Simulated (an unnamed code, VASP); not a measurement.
# Two plane-wave programs on Mg3Sb2

The input INCAR:

```
SYSTEM = Mg3Sb2
PREC = Accurate ; ENCUT = 600
EDIFF = 1E-6 ; ISMEAR = 0
SIGMA = 0.01 ; LREAL = .FALSE.
LASPH = .TRUE. ; NELM = 120
ALGO = Normal ; ISIF = 2
LWAVE = .FALSE. ; LCHARG = .TRUE.
GGA = PE ; LELF = .TRUE.
LVHAR = .TRUE. ; NBANDS = 16
GGA_COMPAT = .FALSE.
```

KPOINTS

```
Automatic mesh
0
G
  12 12 6
  0 0 0
```

POSCAR

```
Mg3Sb2
1.0
    4.5938670597      0.0000000000      0.0000000000
   -2.2969335298      3.9784055753      0.0000000000
    0.0000000000      0.0000000000      7.7107319531
Mg Sb
3 2
Direct
    0.3333333333      0.6666666667      0.6299236218
    0.6666666667      0.3333333333      0.3700763782
    0.0000000000      0.0000000000      0.0000000000
    0.3333333333      0.6666666667      0.2304309457
    0.6666666667      0.3333333333      0.7695690543
```

Input for the unnamed code:

```yaml
crystal:
  lattice:
    - [4.5938670597, 0.0, 0.0]
    - [-2.2969335298, 3.9784055753, 0.0]
    - [0.0, 0.0, 7.7107319531]
  atoms:
    - { symbol: Mg, position: [0.3333333333, 0.6666666667, 0.6299236218] }
    - { symbol: Mg, position: [0.6666666667, 0.3333333333, 0.3700763782] }
    - { symbol: Mg, position: [0.0, 0.0, 0.0] }
    - { symbol: Sb, position: [0.3333333333, 0.6666666667, 0.2304309457] }
    - { symbol: Sb, position: [0.6666666667, 0.3333333333, 0.7695690543] }
basis:
  ecutwfc: 420
kpoints:
  mp_grid: { grid: [12, 12, 6] }
  band_path: { path: [VBM, CBM], npoints: 2 }
hamiltonian:
  xc: pbe
scf:
  occupations: { method: gaussian, width: 0.01 }
output:
  forces: true
  stress: true
  eigenvalues: true
checkpoint:
  read: start.run
  write: ck
  compress: false
  write_wavefunctions: false
  write_every: 100000
```

Alike in both runs: task single point; functional PBE; k mesh 12 × 12 × 6; occupations gaussian, width 0.01 eV; no spin polarisation.

|  | VASP | unnamed code |
| --- | --- | --- |
| version | VASP 6.6.1 | unnamed code |
| potentials or method | VASP PAW PBE potentials, release 64 (Mg, Sb) | scalar-relativistic, plane waves, PAW |
| plane-wave cutoff (eV) | 600 | 420 |
| valence electrons in the cell | 16 | 60 |

|  | VASP | unnamed code | unnamed code less VASP |
| --- | --- | --- | --- |
| gap on the k mesh at the Fermi level (eV) | 0.22 | 0.24 | +0.021 |
| least direct gap on the mesh (eV) | 0.91 | 0.92 | +0.006 |
| pressure (GPa) | -1.9 | -1.9 | -0.02 |
| traceless stress, the component that is largest in VASP (GPa) | -2.04 | -2.03 | +0.007 |
| rms of the force components (eV/Å) | 0.005 | 0.000 | -0.0051 |

Atom by atom the forces differ by 0.005 eV/Å (rms over components). VASP's potentials hold 16 valence electrons a cell and the unnamed code's 60, so a difference there can come from the potentials and not from the codes.

Spin-orbit coupling is off throughout.

Time and hardware:

|  | unnamed code | VASP |
| --- | --- | --- |
| wall time | 60 s | not given |
| run on | 1 thread | 1 core |
| processor | Arm Neoverse V1 | AMD EPYC 9755 |
| launch command | `dft run input.yaml --threads 1 --pin off --max-ram 2560MiB --backend cpu --events-out ev --progress --plain --runs-dir out` | `mpirun -np 1 vasp_std > vasp.out` |

Each run was timed once on a host shared with other jobs, which can slow it. A time includes anything else that the run computed. The unnamed code was a development build. These times show the scale of the cost.
